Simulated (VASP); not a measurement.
ZnSe, 2 atoms in the cell. It takes space group F-43m (No. 216, cubic). Conventional cell: a = 5.665 Å, b = 5.665 Å, c = 5.665 Å, α = 90.00°, β = 90.00°, γ = 90.00°. Within 3.2 Å of Zn (site symmetry -43m) lie 4 Se at 2.45 Å. Within 3.2 Å of Se (site symmetry -43m) lie 4 Zn at 2.45 Å. 

```yaml
Program: VASP 6.6.1
Task: single point
Functional: PBE
Potentials_or_basis: VASP PAW PBE potentials, release 64 (Zn, Se)
Cutoff: 500 eV
k_mesh: 6 × 6 × 6
Occupations: gaussian, width 0.01 eV
Spin: no spin polarisation
Dipole_correction: no
Further_INCAR_settings: ALGO = Normal; EDIFF = 1e-06; NBANDS = 16
```

Potentials or basis: VASP PAW PBE potentials, release 64 (Zn, Se).

Launch:

```sh
$ cat potpaw_PBE.64/Zn/POTCAR potpaw_PBE.64/Se/POTCAR > POTCAR
$ mpirun -np 1 vasp_std > vasp.out
```

Hardware: 1 thread of Intel Xeon 8481C, with other jobs on the host.

Problem. How long does it take, and how much memory?

Solution. Run time: 24 s on 1 thread of Intel Xeon 8481C, with other jobs on the host, peak memory 0.17 GiB. Counts: scf iterations 13, k points 16.
